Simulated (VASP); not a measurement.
Write the native input for VASP 6.6.1 that does the following.

```yaml
Task: single point
Functional: PBE
Potentials_or_basis: VASP PAW PBE potentials, release 64 (La, Sr_sv, Mg)
Cutoff: 520 eV
k_mesh: 5 × 5 × 5
Occupations: fermi-dirac, width 0.05 eV
Spin: no spin polarisation
Dipole_correction: no
Further_INCAR_settings: ALGO = Fast; EDIFF = 1e-06; NBANDS = 26
```

The structure of SrLaMg6 lies in POSCAR:

```
SrLaMg6
1.0
    5.3928260000      0.0000000000      0.0000000000
    0.0000000000      3.7249795000      5.8002575000
    0.0000000000     -3.7249795000      5.8002575000
La Sr Mg
1 1 6
Direct
    0.5130570000      0.8463590000      0.8479200000
    0.5084680000      0.3389040000      0.3288250000
   -0.0036060000      0.1494010000      0.1450030000
    0.0045220000      0.6597860000      0.6576010000
    0.0029680000      0.6789370000      0.1723420000
   -0.0058830000      0.1588630000      0.6781720000
    0.5032780000      0.8234240000      0.3378220000
    0.5072420000      0.3303330000      0.8344340000
```

This cell differs from its parent crystal: atoms moved at random.

The input as run:

INCAR

```
ALGO = Fast
EDIFF = 1E-6
ENCUT = 520
GGA = PE
ISIF = 2
ISMEAR = -1
LASPH = T
LCHARG = F
LREAL = F
LWAVE = F
NBANDS = 26
NELM = 60
PREC = Accurate
SIGMA = 0.05
```

KPOINTS

```
k-points
0
Gamma
  5 5 5
```

Potentials or basis: VASP PAW PBE potentials, release 64 (La, Sr_sv, Mg).

Run with:

```bash
$ cat potpaw_PBE.64/La/POTCAR potpaw_PBE.64/Sr_sv/POTCAR potpaw_PBE.64/Mg/POTCAR > POTCAR
$ mpirun -np 1 vasp_std > vasp.out
```

It gave:

| Item | Value |
| --- | --- |
| Pressure | 0.0 GPa |
| Largest force | 0.320 eV/Å |
| Band gap on the k mesh | zero (an odd number of electrons rules out a gap without spin polarisation) |

Caveat: the cell differs from its parent crystal (atoms moved at random); spin-orbit coupling is left out, which moves the levels of the heavy elements.

Wall time 19 min on 1 thread of Intel(R) Xeon(R) Platinum 8488C (Sapphire Rapids) (shared host), peak memory 0.68 GiB.
